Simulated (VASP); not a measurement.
# HfO2: single point with revPBE+D3(BJ)

HfO2:

```
CELL_PARAMETERS angstrom
0.00000 2.52522 2.52522
2.52522 0.00000 2.52522
2.52522 2.52522 0.00000
ATOMIC_POSITIONS crystal
Hf 0.00000 0.00000 0.00000
O 0.25000 0.25000 0.25000
O 0.75000 0.75000 0.75000
```

* Program: VASP 6.6.1
* Task: single point
* Functional: revPBE
* Dispersion: D3(BJ)
* Potentials or basis: VASP PAW PBE potentials, release 64 (Hf_pv, O)
* Cutoff: 600 eV
* k mesh: 8 × 8 × 8
* Occupations: gaussian, width 0.05 eV
* Spin: no spin polarisation
* Dipole correction: no
* Further INCAR settings: ALGO = Normal; EDIFF = 1e-06; NBANDS = 18

* Pressure: -0.5 GPa
* Band gap on the k mesh: 3.91 eV
* Dispersion energy per atom: -0.455 eV

Levels at points of the mesh, in eV from the valence-band top:
```
           k point  band 8  band 9  band 10  band 11  band 12  band 13  band 14  band 15
(0.00, 0.00, 0.00)   -5.40   -0.61    -0.61    -0.61     3.97     3.97     6.05    10.58
(0.50, 0.00, 0.00)   -3.05   -2.74    -1.84    -1.84     4.71     4.71     7.10     9.25
(0.50, 0.50, 0.00)   -3.48   -1.54    -1.54     0.00     3.91     5.62     6.75     8.28
```

It took 25 s on 1 thread of Intel Xeon 8481C, on a shared host, peak memory 0.19 GiB.

Caveat: the PAW data sets were made with another functional, which shifts forces and pressure a little; spin-orbit coupling is left out, which moves the levels of the heavy elements. A k mesh can miss the band edges.
